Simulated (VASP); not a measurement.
A run of VASP 6.6.1 is set up as follows.

File INCAR:

```
SYSTEM = PbS2
ALGO = Normal
EDIFF = 1E-6
ENCUT = 520
GGA = PE
ISIF = 2
ISMEAR = -1
LASPH = .TRUE.
LCHARG = .FALSE.
LREAL = .FALSE.
LWAVE = .FALSE.
NBANDS = 35
NELM = 80
PREC = Accurate
SIGMA = 0.02
```

KPOINTS

```
k-points
0
G
  4 4 6
  0 0 0
```

Contents of POSCAR:

```
PbS2
1.0
    6.5354311462      0.0000000000      0.0000000000
    0.0000000000      6.5354311462      0.0000000000
    0.0000000000      0.0000000000      4.1129384692
Pb S
2 4
Direct
    0.0000000000      0.0000000000      0.0000000000
    0.5000000000      0.5000000000      0.5000000000
    0.3057980111      0.3057980111      0.0000000000
    0.1942019889      0.8057980111      0.5000000000
    0.8057980111      0.1942019889      0.5000000000
    0.6942019889      0.6942019889      0.0000000000
```

Potentials or basis: VASP PAW PBE potentials, release 64 (Pb_d, S).

The run is started by

```sh
$ cat potpaw_PBE.64/Pb_d/POTCAR potpaw_PBE.64/S/POTCAR > POTCAR
$ mpirun -np 1 vasp_std > vasp.out
```

Q: What does it give for the pressure?

A: -2.4 GPa.

Q: Estimate the band gap on the k mesh.

A: Zero (bands 26 and 27 overlap by 0.07 eV).

Q: What does it give for the largest force?

A: 0.114 eV/Å.

Forces on the atoms (eV/Å):
```
Pb   0.000  0.000  0.000
Pb   0.000  0.000  0.000
S    0.081  0.081  0.000
S   -0.081  0.081  0.000
S    0.081 -0.081  0.000
S   -0.081 -0.081  0.000
```

Caveat: semilocal functionals underestimate gaps, so a narrow gap can read as zero; spin-orbit coupling is left out, which moves the levels of the heavy elements.

Time and hardware: the PBE single point behind this (6 atoms in its input) took 2 min (wall time) on one MPI rank of Intel Xeon Platinum 8488C (Sapphire Rapids). The host was shared, so the time is rough.
